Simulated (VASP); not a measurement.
A run of VASP 6.6.1 is set up as follows.

INCAR

```
SYSTEM = LiMgBN2
  PREC = Accurate
  ENCUT = 750
  EDIFF = 1E-6
  ISMEAR = 0
  SIGMA = 0.05
  LREAL = .False.
  LASPH = .True.
  NELM = 120
  ALGO = Normal
  ISIF = 2
  LWAVE = .False.
  LCHARG = .False.
  GGA = CA
  NBANDS = 17
  GGA_COMPAT = .False.
```

File KPOINTS:

```
Automatic mesh
0
Gamma
  10 10 10
  0 0 0
```

POSCAR

```
LiMgBN2
1.0
   -1.9096560000      1.9096560000      4.4435220000
    1.9096560000     -1.9096560000      4.4435220000
    1.9096560000      1.9096560000     -4.4435220000
Li Mg B N
1 1 1 2
Direct
    0.2500000000      0.7500000000      0.5000000000
    0.7500000000      0.2500000000      0.5000000000
    0.5000000000      0.5000000000      0.0000000000
    0.6512635000      0.6512635000      0.0000000000
    0.3487365000      0.3487365000      0.0000000000
```

Potentials or basis: VASP PAW LDA potentials, release 64 (Li_sv, Mg, B, N).

Command:

```console
$ cat potpaw_LDA.64/Li_sv/POTCAR potpaw_LDA.64/Mg/POTCAR potpaw_LDA.64/B/POTCAR potpaw_LDA.64/N/POTCAR > POTCAR
$ mpirun -np 1 vasp_std > vasp.out
```

What does it give for the largest force?

0.113 eV/Å.

Estimate the band gap on the k mesh.

2.40 eV (least direct gap 3.25 eV).

Forces on the atoms (eV/Å):
```
Li   0.000  0.000  0.000
Mg   0.000  0.000  0.000
B    0.000  0.000  0.000
N    0.000  0.000 -0.113
N    0.000  0.000  0.113
```

Caveat: the cell stands under tension. A k mesh can miss the band edges.

The LDA single point behind this (5 atoms in its input) needed 4.5 min of wall time on one MPI rank of Intel Xeon (Emerald Rapids). The host was shared with other jobs.
